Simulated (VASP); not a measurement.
**Rh: single point with HSE06**

The system is Rh.

```
Rh
1.0
     2.74907    0.00000    0.00000
    -1.37453    2.38076    0.00000
     0.00000    0.00000    4.45782
Rh
2
Direct
  0.33333 0.66667 0.25000
  0.66667 0.33333 0.75000
```

This isn't the form of Rh at room conditions, which is fcc.

* Program: VASP 6.6.1
* Task: single point
* Functional: HSE06
* Potentials or basis: VASP PAW PBE potentials, release 64 (Rh_pv)
* Cutoff: 520 eV
* k mesh: 6 × 6 × 4
* Occupations: fermi-dirac, width 0.05 eV
* Spin: no spin polarisation

```json
{
  "Pressure": "-17.9 GPa",
  "Band gap on the k mesh": "zero (bands 15 and 16 overlap by 2.58 eV)"
}
```

Stress tensor (GPa, compression positive):
```
-15.60   0.00   0.00
  0.00 -15.60   0.00
  0.00   0.00 -22.59
```

Levels at points of the mesh, in eV from the Fermi level:
| k point | band 11 | band 12 | band 13 | band 14 | band 15 | band 16 | band 17 | band 18 | band 19 | band 20 |
| --- | --- | --- | --- | --- | --- | --- | --- | --- | --- | --- |
| (0.00, 0.00, 0.00) | -3.23 | -2.70 | -2.70 | -2.06 | -2.06 | 0.45 | 0.45 | 1.19 | 9.41 | 17.32 |
| (0.50, 0.00, 0.00) | -2.78 | -2.39 | -1.99 | 0.60 | 0.82 | 0.90 | 3.51 | 5.84 | 11.31 | 11.69 |
| (0.00, 0.00, 0.50) | -3.34 | -3.34 | -3.23 | -3.23 | -0.36 | -0.36 | -0.36 | -0.36 | 16.02 | 16.02 |
| (0.50, 0.00, 0.50) | -1.73 | -1.73 | -0.15 | -0.15 | 0.81 | 0.81 | 3.29 | 3.29 | 10.18 | 10.18 |

Run time: 75 min on 1 thread of AMD EPYC 7R13 Processor (Zen 3) (shared host), peak memory 0.23 GiB.

Caveat: the k points lie up to 0.44 Å⁻¹ apart, too coarse for converged energies and pressures of a metal; the PAW data sets were made with another functional, which shifts forces and pressure a little.
